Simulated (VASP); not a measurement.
# Si15SnC15 (a cell with a defect) (vacancy hop of C beside Sn) in VASP: further runs

Si15SnC15 (a cell with a defect) (vacancy hop of C beside Sn) is run at these levels: PBE; tasks: single point.

Program: VASP 6.6.1. These are calculated values, not measurements. Logs are shortened: lines on timing, memory, paths and dates and some standing lists are left out, and cuts for length are marked.

### Step 1. The cell of the first run

The cell holds a defect, 31 atoms: a = 6.188 Å, b = 6.188 Å, c = 10.129 Å, α = 90.00°, β = 90.00°, γ = 120.00°.

### Step 2. Single point, PBE

INCAR

```
SYSTEM = Si15SnC15
PREC = Accurate ; ENCUT = 520
EDIFF = 1E-6 ; ISMEAR = -1
SIGMA = 0.01 ; LREAL = Auto
LASPH = .True. ; NELM = 120
ALGO = Normal ; ISIF = 2
LWAVE = .False. ; LCHARG = .True.
GGA = PE ; LELF = .True.
LVHAR = .True. ; NBANDS = 88
GGA_COMPAT = .False.
```

KPOINTS

```
regular mesh
0
Gamma
  1 1 1
  0 0 0
```

POSCAR

```
Si15SnC15
1.0
    6.1879230300      0.0000000600      0.0000000000
   -3.0939615600      5.3588985100      0.0000000000
    0.0000000000      0.0000000000     10.1287833600
Si Sn C
15 1 15
Direct
    0.3380082506      0.1750467896      0.9330663579
   -0.0120421908     -0.0124475205      0.6989391271
    0.0057690474      0.0117763006      0.1812322304
    0.3382435808      0.6704415045      0.9372816717
    0.1230197901      0.8199852982      0.4421850918
    0.0055624164      0.4984117528      0.6957623388
    0.0089717316      0.5056373048      0.1858800740
    0.8348720140      0.1700282154      0.9393516143
    0.6767103719      0.3063472757      0.4262497130
    0.5035573134      0.0055569199      0.6870949602
    0.4946266096      0.0046630796      0.1838369855
    0.8445966907      0.6682789276      0.9447596676
    0.6314564027      0.8342940165      0.4225249813
    0.5355156639      0.5289715718      0.6929175747
    0.5106083086      0.5122089855      0.1799448103
    0.2232892957      0.3498243124      0.4390774135
    0.3401294695      0.1806315193      0.7390568772
    0.1825704009      0.3445810712      0.2268925021
    0.0051251875      0.0054419765     -0.0056660309
    0.3437173184      0.6731086571      0.7470255539
    0.1561153536      0.8366984339      0.2500242043
   -0.0175951399      0.4965874976      0.5064466104
    0.0083817939      0.5012237113      0.0024836152
    0.8328716666      0.1676109276      0.7516928469
    0.6733548596      0.3361011514      0.2434609284
    0.4747065297     -0.0011327008      0.4975858226
    0.4967649578      0.0041973122     -0.0039439090
    0.8533971501      0.6626290724      0.7683750085
    0.6721783334      0.8508343554      0.2371091290
    0.8464589956      0.8334050255      0.5410039691
    0.5096981786      0.5066957257     -0.0038921753
```

Potentials or basis: VASP PAW PBE potentials, release 64 (Si, Sn_d, C).

Launch:

```sh
cat potpaw_PBE.64/Si/POTCAR potpaw_PBE.64/Sn_d/POTCAR potpaw_PBE.64/C/POTCAR > POTCAR
mpirun -np 1 vasp_gam > vasp.out
```

OUTCAR:

```text
SYSTEM = Si15SnC15
   PREC = Accurate
   ENCUT = 520
   EDIFF = 1E-6
   ISMEAR = -1
   LREAL = Auto
   LASPH = .True.
   NELM = 120
   ISIF = 2
   GGA = PE

 ion  position               nearest neighbor table
   1  0.338  0.175  0.933-  27 1.88  19 1.89  31 1.89  17 1.97   2 3.02   4 3.07  10 3.07   3 3.08
                            15 3.09  11 3.09  14 3.09   8 3.09  12 3.10  12 3.10   8 3.10   4 3.12
   2  0.988  0.988  0.699-  30 1.84  24 1.88  28 1.89  17 1.93  14 2.82  12 3.02   1 3.02   8 3.03
                            10 3.06   5 3.07   6 3.08   6 3.11  10 3.14  16 3.29
   3  0.006  0.012  0.181-  18 1.84  29 1.88  21 1.88  19 1.89   8 3.02  12 3.02   7 3.05  11 3.05
                            15 3.08   1 3.08  15 3.11   5 3.13  11 3.14   7 3.14  16 3.19
   4  0.338  0.670  0.937-  27 1.89  23 1.89  31 1.89  20 1.93   6 3.03  15 3.03  12 3.05   1 3.07
                            11 3.07  14 3.07   7 3.07   8 3.08   8 3.11  10 3.11   1 3.12  12 3.14
   5  0.123  0.820  0.442-  22 1.86  21 1.95  26 1.97  30 2.02   9 3.00  16 3.02   2 3.07  13 3.09
                             6 3.10   7 3.11  13 3.11   3 3.13  16 3.26
   6  0.006  0.498  0.696-  28 1.85  24 1.86  20 1.89  22 1.92  14 3.01   4 3.03   8 3.03  10 3.08
                             2 3.08  12 3.08   5 3.10   2 3.11  10 3.11  16 3.26
   7  0.009  0.506  0.186-  18 1.84  23 1.86  25 1.89  21 1.89  12 3.01   9 3.02   3 3.05  11 3.05
                             4 3.07   8 3.08  15 3.08  15 3.10   5 3.11  11 3.14   3 3.14  16 3.25
   8  0.835  0.170  0.939-  19 1.88  23 1.89  24 1.90  27 1.90   3 3.02   2 3.03   6 3.03  12 3.05
                            11 3.08   7 3.08   4 3.08   1 3.09   1 3.10   4 3.11  10 3.11  12 3.14
   9  0.677  0.306  0.426-  26 1.82  22 1.84  25 1.86  13 2.79  11 2.95  16 2.95   5 3.00   7 3.02
                            10 3.10  16 3.26
  10  0.504  0.006  0.687-  24 1.88  20 1.88  17 1.89  26 1.93  14 3.05   2 3.06   1 3.07   6 3.08
                             9 3.10   4 3.11   8 3.11   6 3.11  13 3.13   2 3.14  14 3.15
  11  0.495  0.005  0.184-  29 1.86  25 1.88  27 1.90  21 1.93  13 2.93   9 2.95   3 3.05   7 3.05
                             4 3.07   8 3.08   1 3.09  15 3.09  15 3.10   3 3.14   7 3.14
  12  0.845  0.668  0.945-  28 1.79  23 1.87  31 1.87  19 1.88  15 2.98   7 3.01   3 3.02   2 3.02
                            14 3.04   4 3.05   8 3.05   6 3.08   1 3.10   1 3.10   8 3.14   4 3.14
  13  0.631  0.834  0.423-  30 1.79  26 1.88  29 1.89   9 2.79  16 2.80  11 2.93  15 3.01   5 3.09
                             5 3.11  10 3.13
  14  0.536  0.529  0.693-  28 1.87  20 1.89  17 1.93  30 2.45   2 2.82   6 3.01  12 3.04  10 3.05
                            16 3.07   4 3.07   1 3.09  10 3.15
  15  0.511  0.512  0.180-  18 1.82  31 1.86  29 1.91  25 1.93  12 2.98  13 3.01   4 3.03  16 3.05
                             3 3.08   7 3.08   1 3.09  11 3.09  11 3.10   7 3.10   3 3.11
  16  0.223  0.350  0.439-  18 2.16  22 2.21  13 2.80   9 2.95   5 3.02  15 3.05  14 3.07   3 3.19
                             7 3.25   9 3.26   5 3.26   6 3.26   2 3.29
  17  0.340  0.181  0.739-  10 1.89  14 1.93   2 1.93   1 1.97
  18  0.183  0.345  0.227-  15 1.82   7 1.84   3 1.84  16 2.16
  19  0.005  0.005  0.994-  12 1.88   8 1.88   1 1.89   3 1.89
  20  0.344  0.673  0.747-  10 1.88   6 1.89  14 1.89   4 1.93
  21  0.156  0.837  0.250-   3 1.88   7 1.89  11 1.93   5 1.95
  22  0.982  0.497  0.506-   9 1.84   5 1.86   6 1.92  16 2.21
  23  0.008  0.501  0.002-   7 1.86  12 1.87   8 1.89   4 1.89
  24  0.833  0.168  0.752-   6 1.86   2 1.88  10 1.88   8 1.90
  25  0.673  0.336  0.243-   9 1.86  11 1.88   7 1.89  15 1.93
  26  0.475  0.999  0.498-   9 1.82  13 1.88  10 1.93   5 1.97
  27  0.497  0.004  0.996-   1 1.88   4 1.89   8 1.90  11 1.90
  28  0.853  0.663  0.768-  12 1.79   6 1.85  14 1.87   2 1.89
  29  0.672  0.851  0.237-  11 1.86   3 1.88  13 1.89  15 1.91
  30  0.846  0.833  0.541-  13 1.79   2 1.84   5 2.02  14 2.45
  31  0.510  0.507  0.996-  15 1.86  12 1.87   1 1.89   4 1.89

  LATTYP: Found a hexagonal cell.
 ALAT       =     6.1879230300
 C/A-ratio  =     1.6368631786

  Lattice vectors:

 A1 = (   6.1879230300,   0.0000000600,   0.0000000000)
 A2 = (  -3.0939615600,   5.3588985100,   0.0000000000)
 A3 = (   0.0000000000,   0.0000000000,  10.1287833600)

Analysis of symmetry for initial positions (statically):
=====================================================================
 Subroutine PRICEL returns:
 Original cell was already a primitive cell.

 Routine SETGRP: Setting up the symmetry group for a
 hexagonal supercell.

 Subroutine GETGRP returns: Found  1 space group operations
 (whereof  1 operations were pure point group operations)
 out of a pool of 24 trial point group operations.

The static configuration has the point symmetry C_1 .

Analysis of symmetry for dynamics (positions and initial velocities):
[... 85 lines left out ...]
   total plane-waves  NPLWV = 184320
   dimension x,y,z NGX =    48 NGY =   48 NGZ =   80
   dimension x,y,z NGXF=    96 NGYF=   96 NGZF=  160
   ions per type =              15   1  15
   NGX,Y,Z   is equivalent  to a cutoff of  12.90, 12.90, 13.13 a.u.
   NGXF,Y,Z  is equivalent  to a cutoff of  25.79, 25.79, 26.26 a.u.
 SYSTEM =  Si15SnC15
   PREC   = accura    normal or accurate (medium, high low for compatibility)
   ISTART =      0    job   : 0-new  1-cont  2-samecut
   ICHARG =      2    charge: 1-file 2-atom 10-const
   ISPIN  =      1    spin polarized calculation?
   LNONCOLLINEAR =      F non collinear calculations
   LSORBIT =      F    spin-orbit coupling
   LASPH  =      T    aspherical Exc in radial PAW
   ENCUT  =  520.0 eV  38.22 Ry    6.18 a.u.  11.51 11.51 18.83*2*pi/ulx,y,z
   NELM   =    120;   NELMIN=  2; NELMDL= -5     # of ELM steps
   EDIFF  = 0.1E-05   stopping-criterion for ELM
   LREAL  =      T    real-space projection
   EDIFFG = 0.1E-04   stopping-criterion for IOM
   NSW    =      0    number of steps for IOM
   IBRION =     -1    ionic relax: 0-MD 1-quasi-New 2-CG
   NFREE  =      0    steps in history (QN), initial steepest desc. (CG)
   ISIF   =      2    stress and relaxation
   ISYM   =      2    0-nonsym 1-usesym 2-fastsym
   POTIM  = 0.5000    time-step for ionic-motion
   TEBEG  =    0.0;   TEEND  =   0.0 temperature during run
   PSTRESS=    0.0 pullay stress
   NELECT =     134.0000    total number of electrons
   NUPDOWN=      -1.0000    fix difference up-down
   EMIN   =  10.00;   EMAX   =-10.00  energy-range for DOS
   EFERMI =   0.00;   METHOD = LEGACY
   ISMEAR =    -1;   SIGMA  =   0.01  broadening in eV -4-tet -1-fermi 0-gaus
   EFERMI_NEDOS =   21; number of points for ismear=-14 and -15
   IALGO  =     38    algorithm
   IMIX   =      4    mixing-type and parameters
     AMIX     =   0.40;   BMIX     =  1.00
     AMIX_MAG =   1.60;   BMIX_MAG =  1.00
  volume/ion in A,a.u.               =      10.83        73.12
  Fermi-wavevector in a.u.,A,eV,Ry     =   1.205176  2.277453 19.761775  1.452450
  Thomas-Fermi vector in A             =   2.340880
   LORBIT       =      0    0 simple, 1 ext, 2 COOP (PROOUT), +10 PAW based schemes
   GGA     = PE    functional components
[... 5 lines left out ...]
 non-spin polarized calculation
  energy-cutoff  :      520.00
  volume of cell :      335.88
 maximum number of plane-waves:      4519
 NGX is ok and might be reduce to    48
   NGX = 23   NGY = 23   NGZ = 37

 number of electron     134.0000001 magnetization

 Free energy of the ion-electron system (eV)
  ---------------------------------------------------
  ext. energy  EPLUGINS =         0.00000000
  ---------------------------------------------------
  free energy    TOTEN  =      -207.08485919 eV

  energy without entropy =     -207.08485919  energy(sigma->0) =     -207.08485919

 E-fermi :   9.6269     XC(G=0): -11.2716

 val. band max:        9.3675406461   @ k =   0.0000   0.0000   0.0000
 cond. band min:      10.2136584620   @ k =   0.0000   0.0000   0.0000
 fundamental gap:      0.8461178159
 Fermi energy:         9.6268524019

 k-point     1 :       0.0000    0.0000    0.0000
  band No.  band energies     occupation
      1     -12.3151      2.00000
      2     -12.2870      2.00000
      3     -12.2347      2.00000
      4     -12.2210      2.00000
      5     -12.1757      2.00000
      6      -7.1138      2.00000
[... 71 lines left out ...]
     78      12.4050      0.00000
     79      12.7686      0.00000
 [bands above 79 left out]

------------------------ aborting loop because EDIFF is reached ----------------------------------------

  FORCE on cell =-STRESS in cart. coord.  units (eV):
  Direction    XX          YY          ZZ          XY          YZ          ZX
  --------------------------------------------------------------------------------------
  -------------------------------------------------------------------------------------
  Total       12.0787758     19.5145087     14.6574449    -10.1604992     -1.6508544      3.4035974
  in kB       57.6176819     93.0873107     69.9183440    -48.4671973     -7.8748382     16.2357011
  external PRESSURE =      73.5411122 kB  Pullay stress =       0.0000000 kB

 VOLUME and BASIS-vectors are now :
 -----------------------------------------------------------------------------
  energy-cutoff  :      520.00
  volume of cell :      335.88
      direct lattice vectors                 reciprocal lattice vectors
     6.187923030  0.000000060  0.000000000     0.161605112  0.093302757  0.000000000
    -3.093961560  5.358898510  0.000000000    -0.000000002  0.186605511  0.000000000
     0.000000000  0.000000000 10.128783360     0.000000000  0.000000000  0.098728541

 POSITION                                       TOTAL-FORCE (eV/Angst)
 -----------------------------------------------------------------------------------
      1.54998      0.93806      9.45083         0.000923     -0.000203      0.005993
      3.05796      5.29219      7.07940         0.000072     -0.000575      0.011832
     -0.00074      0.06311      1.83566        -0.003432      0.003684      0.003803
      0.01871      3.59283      9.49352         0.000191     -0.000205      0.003073
     -1.77577      4.39422      4.47880         0.007540      0.000973      0.004246
     -1.50765      2.67094      7.04723        -0.005786      0.003795      0.007566
[... 23 lines left out ...]
      2.65930      4.46613      5.47971         0.005291      0.004932     -0.013433
      1.58628      2.71533     10.08936         0.006629      0.002515     -0.003336
 -----------------------------------------------------------------------------------
    total drift:                                0.018814     -0.025192     -0.016845

  FREE ENERGIE OF THE ION-ELECTRON SYSTEM (eV)
  ---------------------------------------------------
  free  energy   TOTEN  =      -207.0848591890 eV

  energy  without entropy=     -207.0848591890  energy(sigma->0) =     -207.08485919
```

It took 2.6 min on 1 thread of Intel Xeon 8259CL, shared host; peak memory 0.42 GiB.

What came out:

```yaml
Free_energy: -207.0849 eV
Pressure: 7.4 GPa
Largest_force: 0.020 eV/Å
Band_gap_on_the_k_mesh: 0.85 eV
```

Forces on the atoms (eV/Å):
```
Si   0.001  0.000  0.006
Si   0.000 -0.001  0.012
Si  -0.003  0.004  0.004
Si   0.000  0.000  0.003
Si   0.008  0.001  0.004
Si  -0.006  0.004  0.008
Si   0.002 -0.004  0.005
Si  -0.001 -0.002  0.006
Si   0.003 -0.007  0.001
Si  -0.002 -0.004  0.002
Si   0.003  0.002  0.005
Si  -0.002 -0.002  0.000
Si  -0.004 -0.001  0.000
Si  -0.003  0.001  0.005
Si   0.000 -0.003  0.004
Sn  -0.005 -0.003 -0.001
C   -0.003 -0.006 -0.010
C   -0.003  0.004  0.001
C   -0.002 -0.011  0.001
C   -0.009  0.000 -0.003
C   -0.003  0.000 -0.008
C   -0.001  0.000  0.008
C   -0.012  0.005 -0.006
C    0.011 -0.001 -0.017
C    0.003  0.011 -0.011
C    0.005  0.001  0.008
C    0.004 -0.002 -0.004
C    0.011  0.003 -0.005
C   -0.002  0.002  0.001
C    0.005  0.005 -0.013
C    0.007  0.003 -0.003
```

Stress tensor (GPa, compression positive):
```
 5.76 -4.85  1.62
-4.85  9.31 -0.79
 1.62 -0.79  6.99
```

Levels at points of the mesh, in eV from the valence-band top:
```
           k point  band 65  band 66  band 67  band 68  band 69  band 70
(0.00, 0.00, 0.00)    -1.20    -0.77     0.00     0.85     1.05     1.14
```

Caveat: the k points lie up to 1.17 Å⁻¹ apart; spin-orbit coupling is left out, which moves the levels of the heavy elements.

### Step 3. Single point, PBE

INCAR

```
SYSTEM = Si15SnC15
ALGO = Normal
EDIFF = 1E-6
ENCUT = 520
GGA = PE
GGA_COMPAT = .False.
ISIF = 2
ISMEAR = -1
LASPH = .True.
LCHARG = .True.
LELF = .True.
LREAL = Auto
LVHAR = .True.
LWAVE = .False.
NBANDS = 88
NELECT = 132.0
NELM = 120
PREC = Accurate
SIGMA = 0.01
```

KPOINTS

```
k-points
0
Gamma
  1 1 1
  0 0 0
```

POSCAR

```
Si15SnC15
1.0
    6.1879230300      0.0000000600      0.0000000000
   -3.0939615600      5.3588985100      0.0000000000
    0.0000000000      0.0000000000     10.1287833600
Si Sn C
15 1 15
Direct
    0.3298981738      0.1682459518      0.9400696670
    0.0003901523     -0.0051066464      0.7196491169
   -0.0080852068     -0.0013706174      0.1821781486
    0.3310565354      0.6662585555      0.9396760363
    0.1673342059      0.8166601741      0.4323832236
    0.0066487224      0.4949582446      0.6953500484
   -0.0053274290      0.4950909213      0.1858542071
    0.8255497313      0.1614975445      0.9417132010
    0.6881182013      0.3584790709      0.4363687960
    0.4963150840     -0.0027645662      0.6886887351
    0.4884413069      0.0080968077      0.1858194546
    0.8343898814      0.6621851381      0.9449450798
    0.6383265906      0.8506414057      0.4211494953
    0.5218723544      0.5179592343      0.6984430162
    0.4963045517      0.5017387370      0.1833736525
    0.1833818627      0.2982935740      0.4453653356
    0.3363242702      0.1744778294      0.7449556113
    0.1652472525      0.3287207225      0.2304645007
   -0.0056154062     -0.0043887750     -0.0029070619
    0.3383754176      0.6674459263      0.7493631496
    0.1520046455      0.8272168213      0.2484256905
    0.0050773247      0.4984208965      0.5097808707
   -0.0018991317      0.4938317072     -0.0007003803
    0.8278211077      0.1564183290      0.7484647199
    0.6643677065      0.3410049578      0.2496249461
    0.4918377785      0.0171981183      0.4978961264
    0.4913198838      0.0012041599     -0.0018353636
    0.8489045061      0.6654428970      0.7607802167
    0.6549965978      0.8421198782      0.2406884335
    0.6403206070      0.6106215588      0.5143857673
    0.5004038042      0.5012571081     -0.0036401213
```

Potentials or basis: VASP PAW PBE potentials, release 64 (Si, Sn_d, C).

Launch:

```sh
cat potpaw_PBE.64/Si/POTCAR potpaw_PBE.64/Sn_d/POTCAR potpaw_PBE.64/C/POTCAR > POTCAR
mpirun -np 1 vasp_gam > vasp.out
```

Run time: 1.8 min. Hardware: 1 thread of Intel Xeon 8259CL, shared host; peak memory 0.42 GiB.

Results (log left out):

- Free energy: -227.1347 eV
- Largest force: 3.290 eV/Å

Forces on the atoms (eV/Å):
```
Si   0.057  0.074  0.021
Si   0.209  0.396  0.379
Si   0.037  0.023 -0.042
Si   0.022  0.002 -0.050
Si   0.735  0.286 -0.104
Si  -0.008  0.169 -0.019
Si  -0.006 -0.013 -0.020
Si   0.017  0.017  0.041
Si   0.019  0.047  0.082
Si   0.007  0.040  0.089
Si   0.128  0.014  0.064
Si  -0.023  0.107 -0.100
Si   0.301 -0.211  0.206
Si   0.090  0.256 -0.562
Si   0.070  0.022  0.014
Sn  -0.268  0.014 -0.070
C    0.155  0.220  0.024
C    0.031  0.028 -0.049
C    0.042  0.064  0.016
C   -0.026  0.037  0.045
C    0.081 -0.007 -0.045
C   -0.261  0.339 -0.037
C   -0.046  0.052 -0.073
C    0.017  0.090  0.000
C    0.039 -0.017  0.012
C    0.303  0.133  0.001
C    0.053 -0.008  0.040
C    0.063  0.327 -0.245
C    0.209 -0.022  0.056
C   -2.088 -2.520  0.341
C    0.043  0.042 -0.015
```

Levels at points of the mesh, in eV from the Fermi level:
| k point | band 62 | band 63 | band 64 | band 65 | band 66 | band 67 | band 68 | band 69 | band 70 | band 71 |
| --- | --- | --- | --- | --- | --- | --- | --- | --- | --- | --- |
| (0.00, 0.00, 0.00) | -0.88 | -0.67 | -0.45 | -0.36 | -0.30 | 1.69 | 1.89 | 1.93 | 2.04 | 2.13 |

Caveat: the k points lie up to 1.17 Å⁻¹ apart; the cell carries a net charge on a neutralising background, which shifts energy and pressure; the cell is charged against a uniform background, so pressure and absolute levels hang on convention; spin-orbit coupling is left out, which moves the levels of the heavy elements.
